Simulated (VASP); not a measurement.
Here is a VASP 6.6.1 calculation.

The input INCAR:

```
ALGO = Normal
EDIFF = 1E-6
ENCUT = 500
GGA = PE
GGA_COMPAT = F
ISIF = 2
ISMEAR = 0
LASPH = T
LCHARG = T
LELF = T
LREAL = F
LVHAR = T
LWAVE = F
NBANDS = 30
NELM = 120
PREC = Accurate
SIGMA = 0.2
```

The input KPOINTS:

```
k-points
0
Gamma
  4 4 2
```

Contents of POSCAR:

```
Sn2TeAs2
1.0
    4.7654588747      0.0000000000      0.0000000000
   -2.3827294373      4.1270084462      0.0000000000
    0.0000000000      0.0000000000      7.1444669136
Sn Te As
2 1 2
Direct
    0.3333333333      0.6666666667      0.6439506497
    0.6666666667      0.3333333333      0.3560493503
    0.0000000000      0.0000000000      0.0000000000
    0.3333333333      0.6666666667      0.2334095772
    0.6666666667      0.3333333333      0.7665904228
```

Potentials or basis: VASP PAW PBE potentials, release 64 (Sn_d, Te, As).

The run is started by

```console
$ cat potpaw_PBE.64/Sn_d/POTCAR potpaw_PBE.64/Te/POTCAR potpaw_PBE.64/As/POTCAR > POTCAR
$ mpirun -np 1 vasp_std > vasp.out
```

(1) What does it give for the band gap on the k mesh?

(2) What does it give for the pressure?

Results:

(1) zero (bands 22 and 23 overlap by 2.06 eV).

(2) 0.1 GPa.

Caveat: the k points lie up to 0.44 Å⁻¹ apart, too coarse for converged energies and pressures of a metal; spin-orbit coupling is left out, which moves the levels of the heavy elements.

Time and hardware: the PBE single point behind this (5 atoms in its input) took 20 s of wall time on one MPI rank of Intel Xeon (Emerald Rapids). The host was shared with other jobs.
